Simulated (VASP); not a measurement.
# SnO (Pm-3m) in VASP: notebook, part 3 of 3

VASP 6.6.1. Earlier steps stand in the parts before.

## Step 6: Single point, PBE+D3(BJ)

This run uses another cell than the first one, of 14.99 Å³/atom, 0.274 times its volume.

File INCAR:

```
  PREC = Accurate
  ENCUT = 600
  EDIFF = 1E-6
  ISMEAR = 0
  SIGMA = 0.1
  LREAL = False
  LASPH = True
  NELM = 120
  ALGO = Normal
  ISIF = 2
  LWAVE = False
  LCHARG = False
  GGA = PE
  IVDW = 12
  NBANDS = 17
  GGA_COMPAT = False
```

File KPOINTS:

```
Automatic mesh
0
Gamma
  4 4 4
```

File POSCAR:

```
SnO
1.0
    3.1065128348      0.0000000000      0.0000000000
    0.0000000000      3.1065128348      0.0000000000
    0.0000000000      0.0000000000      3.1065128348
Sn O
1 1
Direct
    0.0000000000      0.0000000000      0.0000000000
    0.5000000000      0.5000000000      0.5000000000
```

Potentials or basis: VASP PAW PBE potentials, release 64 (Sn_d, O).

The run is started by

```bash
$ cat potpaw_PBE.64/Sn_d/POTCAR potpaw_PBE.64/O/POTCAR > POTCAR
$ mpirun -np 1 vasp_std > vasp.out
```

OUTCAR:

```text
PREC = Accurate
   ENCUT = 600
   EDIFF = 1E-6
   ISMEAR = 0
   LREAL = False
   LASPH = True
   NELM = 120
   ISIF = 2
   GGA = PE
   IVDW = 12
 IVDW          = 12

 ion  position               nearest neighbor table
   1  0.000  0.000  0.000-   2 2.69   2 2.69   2 2.69   2 2.69   2 2.69   2 2.69   2 2.69   2 2.69

   2  0.500  0.500  0.500-   1 2.69   1 2.69   1 2.69   1 2.69   1 2.69   1 2.69   1 2.69   1 2.69

  LATTYP: Found a simple cubic cell.
 ALAT       =     3.1065128348

  Lattice vectors:

 A1 = (   3.1065128348,   0.0000000000,   0.0000000000)
 A2 = (   0.0000000000,   3.1065128348,   0.0000000000)
 A3 = (   0.0000000000,   0.0000000000,   3.1065128348)

Analysis of symmetry for initial positions (statically):
=====================================================================
 Subroutine PRICEL returns:
 Original cell was already a primitive cell.

 Routine SETGRP: Setting up the symmetry group for a
 simple cubic supercell.

 Subroutine GETGRP returns: Found 48 space group operations
 (whereof 48 operations were pure point group operations)
 out of a pool of 48 trial point group operations.

The static configuration has the point symmetry O_h .

Analysis of symmetry for dynamics (positions and initial velocities):
=====================================================================
 Subroutine PRICEL returns:
 Original cell was already a primitive cell.

 Routine SETGRP: Setting up the symmetry group for a
 simple cubic supercell.

 Subroutine GETGRP returns: Found 48 space group operations
 (whereof 48 operations were pure point group operations)
 out of a pool of 48 trial point group operations.

The dynamic configuration has the point symmetry O_h .

 Subroutine INISYM returns: Found 48 space group operations
 (whereof 48 operations are pure point group operations),
 and found     1 'primitive' translations

----------------------------------------------------------------------------------------

                                     Primitive cell

  volume of cell :      29.9792

  direct lattice vectors                    reciprocal lattice vectors
     3.106512835  0.000000000  0.000000000     0.321904352  0.000000000  0.000000000
     0.000000000  3.106512835  0.000000000     0.000000000  0.321904352  0.000000000
     0.000000000  0.000000000  3.106512835     0.000000000  0.000000000  0.321904352

  length of vectors
     3.106512835  3.106512835  3.106512835     0.321904352  0.321904352  0.321904352

  position of ions in fractional coordinates (direct lattice)
     0.000000000  0.000000000  0.000000000
     0.500000000  0.500000000  0.500000000

  ion indices of the primitive-cell ions
   primitive index   ion index
                 1           1
                 2           2

----------------------------------------------------------------------------------------

 KPOINTS: Automatic mesh

Automatic generation of k-mesh.
 Grid dimensions read from file:
 generate k-points for:    4    4    4

 Generating k-lattice:

  Cartesian coordinates                     Fractional coordinates (reciprocal lattice)
     0.080476088  0.000000000  0.000000000     0.250000000  0.000000000  0.000000000
     0.000000000  0.080476088  0.000000000     0.000000000  0.250000000  0.000000000
     0.000000000  0.000000000  0.080476088     0.000000000  0.000000000  0.250000000

  Length of vectors
     0.080476088  0.080476088  0.080476088

  Shift w.r.t. Gamma in fractional coordinates (k-lattice)
     0.000000000  0.000000000  0.000000000

 Subroutine IBZKPT returns following result:
 ===========================================

 Found     10 irreducible k-points:

 Following reciprocal coordinates:
            Coordinates               Weight
  0.000000  0.000000  0.000000      1.000000
  0.250000  0.000000  0.000000      6.000000
  0.500000  0.000000  0.000000      3.000000
  0.250000  0.250000  0.000000     12.000000
  0.500000  0.250000  0.000000     12.000000
  0.500000  0.500000  0.000000      3.000000
  0.250000  0.250000  0.250000      8.000000
  0.500000  0.250000  0.250000     12.000000
  0.500000  0.500000  0.250000      6.000000
  0.500000  0.500000  0.500000      1.000000
   k-points           NKPTS =     10   k-points in BZ     NKDIM =     10   number of bands    NBANDS=     17
   number of dos      NEDOS =    301   number of ions     NIONS =      2
   total plane-waves  NPLWV =  21952
   dimension x,y,z NGX =    28 NGY =   28 NGZ =   28
   dimension x,y,z NGXF=    56 NGYF=   56 NGZF=   56
   ions per type =               1   1
   NGX,Y,Z   is equivalent  to a cutoff of  14.98, 14.98, 14.98 a.u.
   NGXF,Y,Z  is equivalent  to a cutoff of  29.97, 29.97, 29.97 a.u.
 SYSTEM =  unknown system
   PREC   = accura    normal or accurate (medium, high low for compatibility)
   ISTART =      0    job   : 0-new  1-cont  2-samecut
   ICHARG =      2    charge: 1-file 2-atom 10-const
   ISPIN  =      1    spin polarized calculation?
   LNONCOLLINEAR =      F non collinear calculations
   LSORBIT =      F    spin-orbit coupling
   LASPH  =      T    aspherical Exc in radial PAW
   ENCUT  =  600.0 eV  44.10 Ry    6.64 a.u.   6.20  6.20  6.20*2*pi/ulx,y,z
   NELM   =    120;   NELMIN=  2; NELMDL= -5     # of ELM steps
   EDIFF  = 0.1E-05   stopping-criterion for ELM
   LREAL  =      F    real-space projection
   EDIFFG = 0.1E-04   stopping-criterion for IOM
   NSW    =      0    number of steps for IOM
   IBRION =     -1    ionic relax: 0-MD 1-quasi-New 2-CG
   NFREE  =      0    steps in history (QN), initial steepest desc. (CG)
   ISIF   =      2    stress and relaxation
   ISYM   =      2    0-nonsym 1-usesym 2-fastsym
   POTIM  = 0.5000    time-step for ionic-motion
   TEBEG  =    0.0;   TEEND  =   0.0 temperature during run
   PSTRESS=    0.0 pullay stress
   NELECT =      20.0000    total number of electrons
   NUPDOWN=      -1.0000    fix difference up-down
   EMIN   =  10.00;   EMAX   =-10.00  energy-range for DOS
   EFERMI =   0.00;   METHOD = LEGACY
   ISMEAR =     0;   SIGMA  =   0.10  broadening in eV -4-tet -1-fermi 0-gaus
   EFERMI_NEDOS =   21; number of points for ismear=-14 and -15
   IALGO  =     38    algorithm
   IMIX   =      4    mixing-type and parameters
     AMIX     =   0.40;   BMIX     =  1.00
     AMIX_MAG =   1.60;   BMIX_MAG =  1.00
  volume/ion in A,a.u.               =      14.99       101.15
  Fermi-wavevector in a.u.,A,eV,Ry     =   1.430469  2.703194 27.840793  2.046241
  Thomas-Fermi vector in A             =   2.550311
   LORBIT       =      0    0 simple, 1 ext, 2 COOP (PROOUT), +10 PAW based schemes
   GGA     = PE    functional components
   LHFCALC =     F    Hartree Fock is set to
   AEXX    =    0.0000 exact exchange contribution
   IVDW    =    12    specifies the selected vdW correction
   LEPSILON=     F    determine dielectric tensor
   LRPA    =     F    only Hartree local field effects (RPA)
 non-spin polarized calculation
 Gauss-broadening in eV      SIGMA  =   0.10
  energy-cutoff  :      600.00
  volume of cell :       29.98
 maximum number of plane-waves:      1021
 NGX is ok and might be reduce to    28
   NGX = 13   NGY = 13   NGZ = 13

 number of electron      19.9999995 magnetization

 Free energy of the ion-electron system (eV)
  ---------------------------------------------------
  ext. energy  EPLUGINS =         0.00000000
  ---------------------------------------------------
  free energy    TOTEN  =        -9.83816635 eV

  energy without entropy =       -9.83814184  energy(sigma->0) =       -9.83815410

 E-fermi :   8.1088     XC(G=0): -11.3937

 val. band max:        7.8572736144   @ k =   0.2500   0.2500   0.2500
 cond. band min:       8.3413963544   @ k =   0.5000   0.5000   0.5000
 fundamental gap:      0.4841227400
 Fermi energy:         8.1088043134

 k-point     1 :       0.0000    0.0000    0.0000
  band No.  band energies     occupation
      1     -13.3868      2.00000
      2     -13.3868      2.00000
      3     -13.0126      2.00000
      4     -13.0126      2.00000
      5     -13.0126      2.00000
      6      -9.7083      2.00000
[... 9 lines left out ...]
     16      27.5635      0.00000
     17      28.0101      0.00000
[... 161 lines left out ...]
 k-point    10 :       0.5000    0.5000    0.5000
  band No.  band energies     occupation
      1     -13.2175      2.00000
      2     -13.2175      2.00000
      3     -13.2175      2.00000
      4     -12.9324      2.00000
      5     -12.9324      2.00000
      6      -8.2909      2.00000
[... 9 lines left out ...]
     16      20.8352      0.00000
     17      28.2628      0.00000

------------------------ aborting loop because EDIFF is reached ----------------------------------------

 Edisp (eV)   -0.55449

 E8    (eV) :    -0.2414

  FORCE on cell =-STRESS in cart. coord.  units (eV):
  Direction    XX          YY          ZZ          XY          YZ          ZX
  --------------------------------------------------------------------------------------
  -------------------------------------------------------------------------------------
  Total      -0.02012    -0.02012    -0.02012     0.00000     0.00000     0.00000
  in kB      -1.07530    -1.07530    -1.07530     0.00000     0.00000     0.00000
  external pressure =       -1.08 kB  Pullay stress =        0.00 kB

 VOLUME and BASIS-vectors are now :
 -----------------------------------------------------------------------------
  energy-cutoff  :      600.00
  volume of cell :       29.98
      direct lattice vectors                 reciprocal lattice vectors
     3.106512835  0.000000000  0.000000000     0.321904352  0.000000000  0.000000000
     0.000000000  3.106512835  0.000000000     0.000000000  0.321904352  0.000000000
     0.000000000  0.000000000  3.106512835     0.000000000  0.000000000  0.321904352

 POSITION                                       TOTAL-FORCE (eV/Angst)
 -----------------------------------------------------------------------------------
      0.00000      0.00000      0.00000         0.000000      0.000000      0.000000
      1.55326      1.55326      1.55326         0.000000      0.000000      0.000000
 -----------------------------------------------------------------------------------
    total drift:                                0.000000      0.000000      0.000000

  FREE ENERGIE OF THE ION-ELECTRON SYSTEM (eV)
  ---------------------------------------------------
  free  energy   TOTEN  =       -10.3926582429 eV

  energy  without entropy=      -10.3926337308  energy(sigma->0) =      -10.39264599
```

Run time: 5.4 s. Hardware: 1 thread of AMD EPYC 9R14 (Zen 4), shared host; peak memory 0.13 GiB.

Results:

* Free energy: -10.3927 eV
* Pressure: -0.1 GPa
* Band gap on the k mesh: 0.48 eV, indirect (least direct gap 1.20 eV)
* Dispersion energy per atom: -0.277 eV

Levels at points of the mesh, in eV from the valence-band top:
```
           k point  band 7  band 8  band 9  band 10  band 11  band 12  band 13  band 14
(0.00, 0.00, 0.00)   -6.97   -2.02   -2.02    -2.02     8.59     8.59     8.64     8.64
(0.50, 0.00, 0.00)   -8.42   -1.26   -1.26    -0.55     1.01     7.75     7.75    11.58
(0.50, 0.50, 0.00)   -5.02   -5.02   -4.24    -1.13     4.01     4.01     9.21    10.58
(0.50, 0.50, 0.50)   -2.83   -2.83   -2.83    -0.72     0.48     0.48     0.48    12.98
```

Caveat: the k points lie up to 0.51 Å⁻¹ apart; spin-orbit coupling is left out, which moves the levels of the heavy elements. A k mesh can miss the band edges.

## Step 7: Summary

```csv
task,cell,k mesh,smearing,gap on the mesh (eV),pressure (GPa)
single point,"a = 4.780 Å, 2 atoms",4 × 4 × 4,gaussian 0.1 eV,none,-6.7
single point,"a = 3.103 Å, 2 atoms",10 × 10 × 10,gaussian 0.02 eV,none,-0.1
single point,"a = 3.103 Å, 2 atoms",10 × 10 × 10,fermi-dirac 0.02 eV,none,-0.1
relaxation of cell and atoms,"relaxed from a = 3.107 Å, 2 atoms",10 × 10 × 10,gaussian 0.02 eV,none,0.2
single point,"a = 3.107 Å, 2 atoms",4 × 4 × 4,gaussian 0.1 eV,0.48,-0.1
```

Alike in all rows: level PBE+D3(BJ); potentials or basis VASP PAW PBE potentials, release 64 (Sn_d, O); no spin polarisation; cutoff (eV) 600.

Caveats: some runs use coarse meshes; spin-orbit coupling is left out, which moves the levels of the heavy elements; pairwise dispersion overbinds metals, which lowers pressure and volume (some runs).

Total energies depend on the potentials used, so only differences within one code and one set of settings carry meaning.
